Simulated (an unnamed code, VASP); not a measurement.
# One calculation of BAs, two programs

Contents of INCAR:

```
SYSTEM = BAs
PREC = Accurate ; ENCUT = 420
EDIFF = 1E-6 ; ISMEAR = 0
SIGMA = 0.04 ; LREAL = .FALSE.
LASPH = .TRUE. ; NELM = 120
ALGO = Normal ; ISIF = 2
LWAVE = .FALSE. ; LCHARG = .FALSE.
LDIPOL = .TRUE. ; IDIPOL = 3
DIPOL = 0.5 0.5 0.647 ; GGA = PE
NBANDS = 11 ; GGA_COMPAT = .FALSE.
NELMDL = -8
```

The input KPOINTS:

```
regular mesh
0
G
  12 12 1
  0 0 0
```

Contents of POSCAR:

```
BAs
1.0
    3.3449295394      0.0000000000      0.0000000000
   -1.6724647697      2.8967939550      0.0000000000
    0.0000000000      0.0000000000     21.3200000000
B As
1 1
Direct
    0.3333333333      0.6666666667      0.6485719938
    0.0000000000      0.0000000000      0.6454860882
```

Input for the unnamed code:

```yaml
crystal:
  lattice:
    - [3.3449295394, 0.0, 0.0]
    - [-1.6724647697, 2.896793955, 0.0]
    - [0.0, 0.0, 21.32]
  atoms:
    - { symbol: B, position: [0.3333333333, 0.6666666667, 0.6485719938] }
    - { symbol: As, position: [0.0, 0.0, 0.6454860882] }
basis:
  ecutwfc: 420
kpoints:
  mp_grid: { grid: [12, 12, 1] }
hamiltonian:
  xc: pbe
  pseudopotentials: { kind: paw, paw: { folder: soft_1 } }
scf:
  occupations: { method: gaussian, width: 0.04 }
  n_extra_bands: 6
  max_iter: 160
output:
  forces: true
  eigenvalues: true
  write_density: true
  write_potential: true
  elf: true
  volumetric_format: npy
efield:
  axis: 3
  dipole_correction: true
```

Alike in both runs: task single point; functional PBE; k mesh 12 × 12 × 1; occupations gaussian, width 0.04 eV; no spin polarisation.

|  | VASP | unnamed code |
| --- | --- | --- |
| version | VASP 6.6.1 | unnamed code |
| potentials or method | VASP PAW PBE potentials, release 64 (B, As), cutoff 420 eV | scalar-relativistic, plane waves, PAW |
| valence electrons in the cell | 8 | 18 |

|  | VASP | unnamed code | unnamed code less VASP |
| --- | --- | --- | --- |
| gap on the k mesh at the Fermi level (eV) | 0.73 | 0.74 | +0.011 |
| least direct gap on the mesh (eV) | 0.73 | 0.74 | +0.011 |
| rms of the force components (eV/Å) | 0.039 | 0.042 | +0.0029 |

Atom by atom the forces differ by 0.003 eV/Å (rms over components). VASP's potentials hold 8 valence electrons a cell and the unnamed code's 18, so a difference there can come from the potentials and not from the codes.

Time and hardware:

- unnamed code: 3.8 s of wall time on 2 threads of an Arm Neoverse V2, started by `dft run input.yaml --threads 2 --pin off --max-ram 5120MiB --backend cpu --events-out ev --progress --plain --runs-dir out`.

Each run was timed once on a host shared with other jobs, which can slow it. A run may also have computed things that aren't shown. The unnamed code was a development build.
